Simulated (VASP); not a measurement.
# MgO2 (R-3m) in VASP: further runs, part 2 of 2

VASP 6.6.1.

### 3 Single point, PBEsol

This run uses another cell than the first one, of 10.39 Å³/atom.

Contents of INCAR:

```
SYSTEM = MgO2
  PREC = Accurate
  ENCUT = 840
  EDIFF = 1E-6
  ISMEAR = 0
  SIGMA = 0.02
  LREAL = .FALSE.
  LASPH = .TRUE.
  NELM = 120
  ALGO = Normal
  ISIF = 2
  LWAVE = .FALSE.
  LCHARG = .TRUE.
  GGA = PS
  LELF = .TRUE.
  LVHAR = .TRUE.
  NBANDS = 18
  GGA_COMPAT = .FALSE.
```

Contents of KPOINTS:

```
regular mesh
0
G
  12 12 12
  0 0 0
```

Contents of POSCAR:

```
MgO2
1.0
    1.6047610160      0.9265092046      3.4939788749
   -1.6047610160      0.9265092046      3.4939788749
    0.0000000000     -1.8530184092      3.4939788749
Mg O
1 2
Direct
    0.0000000000      0.0000000000      0.0000000000
    0.4294011884      0.4294011884      0.4294011884
    0.5705988116      0.5705988116      0.5705988116
```

Potentials or basis: VASP PAW PBE potentials, release 64 (Mg_sv, O).

Launch:

```console
cat potpaw_PBE.64/Mg_sv/POTCAR potpaw_PBE.64/O/POTCAR > POTCAR
mpirun -np 1 vasp_std > vasp.out
```

OUTCAR:

```text
SYSTEM = MgO2
   PREC = Accurate
   ENCUT = 840
   EDIFF = 1E-6
   ISMEAR = 0
   LREAL = .FALSE.
   LASPH = .TRUE.
   NELM = 120
   ISIF = 2
   GGA = PS

 ion  position               nearest neighbor table
   1  0.000  0.000  0.000-   3 2.11   3 2.11   2 2.11   2 2.11   3 2.11   2 2.11
   2  0.429  0.429  0.429-   3 1.48   1 2.11   1 2.11   1 2.11
   3  0.571  0.571  0.571-   2 1.48   1 2.11   1 2.11   1 2.11

  LATTYP: Found a trigonal (rhomboedric) cell.
 ALAT       =     3.9549419216
 COS(alpha) =     0.6707160928

  Lattice vectors:

[... 696 lines left out ...]
  FORCE on cell =-STRESS in cart. coord.  units (eV):
  Direction    XX          YY          ZZ          XY          YZ          ZX
  --------------------------------------------------------------------------------------
  -------------------------------------------------------------------------------------
  Total       -0.8087112     -0.8087112     -0.8019414      0.0000000      0.0000000      0.0000000
  in kB      -41.5692690    -41.5692690    -41.2212925      0.0000000      0.0000000      0.0000000
  external PRESSURE =     -41.4532769 kB  Pullay stress =       0.0000000 kB

 VOLUME and BASIS-vectors are now :
 -----------------------------------------------------------------------------
  energy-cutoff  :      840.00
  volume of cell :       31.17
      direct lattice vectors                 reciprocal lattice vectors
     1.604761016  0.926509205  3.493978875     0.311572873  0.179886682  0.095402218
    -1.604761016  0.926509205  3.493978875    -0.311572873  0.179886682  0.095402218
     0.000000000 -1.853018409  3.493978875     0.000000000 -0.359773364  0.095402218

 POSITION                                       TOTAL-FORCE (eV/Angst)
 -----------------------------------------------------------------------------------
      0.00000      0.00000      0.00000         0.000000      0.000000      0.000000
      0.00000      0.00000      4.50096         0.000000     -0.000000     -0.133995
      0.00000      0.00000      5.98098         0.000000      0.000000      0.133995
 -----------------------------------------------------------------------------------
    total drift:                               -0.000000      0.000000     -0.000000

  FREE ENERGIE OF THE ION-ELECTRON SYSTEM (eV)
  ---------------------------------------------------
  free  energy   TOTEN  =       -17.1843585343 eV

  energy  without entropy=      -17.1843585343  energy(sigma->0) =      -17.18435853
```

OSZICAR:

```text
N       E                     dE             d eps       ncg     rms          rms(c)
DAV:   1     0.226625110489E+03    0.22663E+03   -0.18096E+04  6812   0.191E+03
DAV:   2    -0.822616151847E+01   -0.23485E+03   -0.22839E+03  8160   0.454E+02
DAV:   3    -0.182997568164E+02   -0.10074E+02   -0.10019E+02  9162   0.912E+01
DAV:   4    -0.184925181505E+02   -0.19276E+00   -0.19259E+00  8264   0.118E+01
DAV:   5    -0.184966551025E+02   -0.41370E-02   -0.41368E-02  8058   0.135E+00    0.935E+00
DAV:   6    -0.173245725915E+02    0.11721E+01   -0.23179E+00  7324   0.106E+01    0.421E+00
DAV:   7    -0.171954380045E+02    0.12913E+00   -0.24075E-01  8746   0.393E+00    0.179E+00
DAV:   8    -0.171836634610E+02    0.11775E-01   -0.51916E-02  7088   0.204E+00    0.246E-01
DAV:   9    -0.171842752595E+02   -0.61180E-03   -0.75868E-03  8676   0.600E-01    0.112E-01
DAV:  10    -0.171843101696E+02   -0.34910E-04   -0.81560E-04  7234   0.221E-01    0.337E-02
DAV:  11    -0.171843553782E+02   -0.45209E-04   -0.77848E-05  7244   0.671E-02    0.779E-03
DAV:  12    -0.171843581032E+02   -0.27250E-05   -0.40924E-06  8974   0.154E-02    0.224E-03
DAV:  13    -0.171843585343E+02   -0.43106E-06   -0.44754E-07  5656   0.535E-03
   1 F= -.17184359E+02 E0= -.17184359E+02  d E =-.520067E-20
```

stdout:

```text
POSCAR found type information on POSCAR MgO
 POSCAR found :  2 types and       3 ions
 scaLAPACK will be used
 -----------------------------------------------------------------------------
|                                                                             |
|                                                                             |
|     You enforced a specific xc type in the INCAR file but a different       |
|     I HOPE YOU KNOW WHAT YOU ARE DOING!                                     |
|                                                                             |
 -----------------------------------------------------------------------------

 LDA part: xc-table for (Slater+PW92), standard interpolation
 POSCAR, INCAR and KPOINTS ok, starting setup
 FFT: planning ... GRIDC
 FFT: planning ... GRID_SOFT
 FFT: planning ... GRID
 WAVECAR not read
 entering main loop
```

It took 6.1 min on 1 thread of AMD EPYC 7R43 (Zen 3), shared host; peak memory 0.33 GiB.

Results:

```
Free energy            : -17.1844 eV
Pressure               : -4.1 GPa
Largest force          : 0.134 eV/Å
Band gap on the k mesh : 2.30 eV
```

Forces in eV/Å, atoms in the order of the input:
```
Mg   0.000  0.000  0.000
O    0.000  0.000 -0.134
O    0.000  0.000  0.134
```

Caveat: the cell stands under tension; the PAW data sets were made with another functional, which shifts forces and pressure a little.
